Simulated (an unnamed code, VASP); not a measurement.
**Lu3Si in VASP and in the unnamed code**

```
CELL_PARAMETERS angstrom
4.38338 0.00000 0.00000
0.00000 4.38338 0.00000
0.00000 0.00000 4.38338
ATOMIC_POSITIONS crystal
Lu 0.00000 0.50000 0.50000
Lu 0.50000 0.50000 0.00000
Lu 0.50000 0.00000 0.50000
Si 0.00000 0.00000 0.00000
```

Alike in both runs: task single point; functional PBEsol; k mesh 8 × 8 × 8; occupations gaussian, width 0.05 eV; no spin polarisation.

|  | VASP | unnamed code |
| --- | --- | --- |
| version | VASP 6.6.1 | unnamed code |
| potentials or method | VASP PAW PBE potentials, release 64 (Lu, Si) | scalar-relativistic, plane waves, PAW |
| plane-wave cutoff (eV) | 520 | 420 |
| valence electrons in the cell | 79 | 79 |

The unnamed code gave:

```
gap on the k mesh at the Fermi level (eV) : none
pressure (GPa)                            : 2.9
```

Task: Which values does VASP return?

Result: gap on the k mesh at the Fermi level (eV): none; pressure (GPa): 3.2.

VASP's potentials were made for PBE, not for PBEsol. A gap of «none» marks a metal or a gap that the smearing closes.

Spin-orbit coupling is off throughout.
